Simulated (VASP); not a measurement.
Al27TeAs26 (a cell with a defect): single point with PBE

System: Al27TeAs26 (a cell with a defect).

```
Al Te As
1.0
     0.00000    8.49120    8.49120
     8.49120    0.00000    8.49120
     8.49120    8.49120    0.00000
Al Te As
27 1 26
Cartesian
  -0.1240 -0.1240 -0.1240
  2.9544 2.9544 -0.1240
  5.6608 5.6608 -0.0077
  2.9544 -0.1240 2.9544
  5.6806 2.8255 2.8255
  8.4961 5.6410 2.8255
  5.6608 -0.0077 5.6608
  8.4961 2.8255 5.6410
  11.3293 5.6608 5.6608
  -0.1240 2.9544 2.9544
  2.8255 5.6806 2.8255
  5.6410 8.4961 2.8255
  2.8255 2.8255 5.6806
  5.6608 5.6608 5.6608
  8.4961 8.4961 5.6806
  5.6410 2.8255 8.4961
  8.4961 5.6806 8.4961
  11.3224 8.4904 8.4904
  -0.0077 5.6608 5.6608
  2.8255 8.4961 5.6410
  5.6608 11.3293 5.6608
  2.8255 5.6410 8.4961
  5.6806 8.4961 8.4961
  8.4904 11.3224 8.4904
  5.6608 5.6608 11.3293
  8.4904 8.4904 11.3224
  11.3224 11.3224 11.3224
  1.4152 1.4152 1.4152
  4.2646 4.2646 1.4366
  7.0570 7.0570 1.4366
  4.2646 1.4366 4.2646
  7.0741 4.2475 4.2475
  9.8850 7.0570 4.2646
  7.0570 1.4366 7.0570
  9.8850 4.2646 7.0570
  12.7363 7.0765 7.0765
  1.4366 4.2646 4.2646
  4.2475 7.0741 4.2475
  7.0570 9.8850 4.2646
  4.2475 4.2475 7.0741
  7.0741 7.0741 7.0741
  9.9064 9.9064 7.0850
  7.0570 4.2646 9.8850
  9.9064 7.0850 9.9064
  12.7278 9.9064 9.9064
  1.4366 7.0570 7.0570
  4.2646 9.8850 7.0570
  7.0765 12.7363 7.0765
  4.2646 7.0570 9.8850
  7.0850 9.9064 9.9064
  9.9064 12.7278 9.9064
  7.0765 7.0765 12.7363
  9.9064 9.9064 12.7278
  12.7363 12.7363 12.7363
```

- Program: VASP 6.6.1
- Task: single point
- Functional: PBE
- Potentials or basis: VASP PAW PBE potentials, release 64 (Al, Te, As)
- Cutoff: 400 eV
- k mesh: 3 × 3 × 3
- Occupations: fermi-dirac, width 0.01 eV
- Spin: no spin polarisation

* Largest force: 0.008 eV/Å

Forces on the atoms (eV/Å):
```
Al   0.005  0.005  0.005
Al  -0.005 -0.005  0.005
Al   0.000  0.000  0.003
Al  -0.005  0.005 -0.005
Al   0.000 -0.001 -0.001
Al   0.001  0.000 -0.001
Al   0.000  0.003  0.000
Al   0.001 -0.001  0.000
Al  -0.003  0.000  0.000
Al   0.005 -0.005 -0.005
Al  -0.001  0.000 -0.001
Al   0.000  0.001 -0.001
Al  -0.001 -0.001  0.000
Al   0.000  0.000  0.000
Al   0.001  0.001  0.000
Al   0.000 -0.001  0.001
Al   0.001  0.000  0.001
Al   0.004 -0.004 -0.004
Al   0.003  0.000  0.000
Al  -0.001  0.001  0.000
Al   0.000 -0.003  0.000
Al  -0.001  0.000  0.001
Al   0.000  0.001  0.001
Al  -0.004  0.004 -0.004
Al   0.000  0.000 -0.003
Al  -0.004 -0.004  0.004
Al   0.004  0.004  0.004
Te   0.000  0.000  0.000
As   0.002  0.002  0.003
As  -0.002 -0.002  0.003
As   0.002  0.003  0.002
As  -0.003  0.003  0.003
As  -0.003 -0.002  0.002
As  -0.002  0.003 -0.002
As  -0.003  0.002 -0.002
As  -0.002  0.002  0.002
As   0.003  0.002  0.002
As   0.003 -0.003  0.003
As  -0.002 -0.003  0.002
As   0.003  0.003 -0.003
As  -0.003 -0.003 -0.003
As   0.000  0.000  0.000
As  -0.002  0.002 -0.003
As   0.000  0.000  0.000
As   0.000  0.000  0.000
As   0.003 -0.002 -0.002
As   0.002 -0.003 -0.002
As   0.002 -0.002  0.002
As   0.002 -0.002 -0.003
As   0.000  0.000  0.000
As   0.000  0.000  0.000
As   0.002  0.002 -0.002
As   0.000  0.000  0.000
As  -0.002 -0.002 -0.002
```

Levels at points of the mesh, in eV from the Fermi level:
| k point | band 104 | band 105 | band 106 | band 107 | band 108 | band 109 | band 110 | band 111 | band 112 | band 113 |
| --- | --- | --- | --- | --- | --- | --- | --- | --- | --- | --- |
| (0.00, 0.00, 0.00) | -0.88 | -0.88 | -0.26 | -0.26 | -0.26 | 1.64 | 1.71 | 1.71 | 1.71 | 1.78 |

It took 27 min on 1 thread of Intel Xeon 8259CL, with other jobs on the host, peak memory 1.1 GiB.

Caveat: the cell carries a net charge on a neutralising background, which shifts energy and pressure; the cell is charged against a uniform background, so pressure and absolute levels hang on convention; spin-orbit coupling is left out, which moves the levels of the heavy elements.
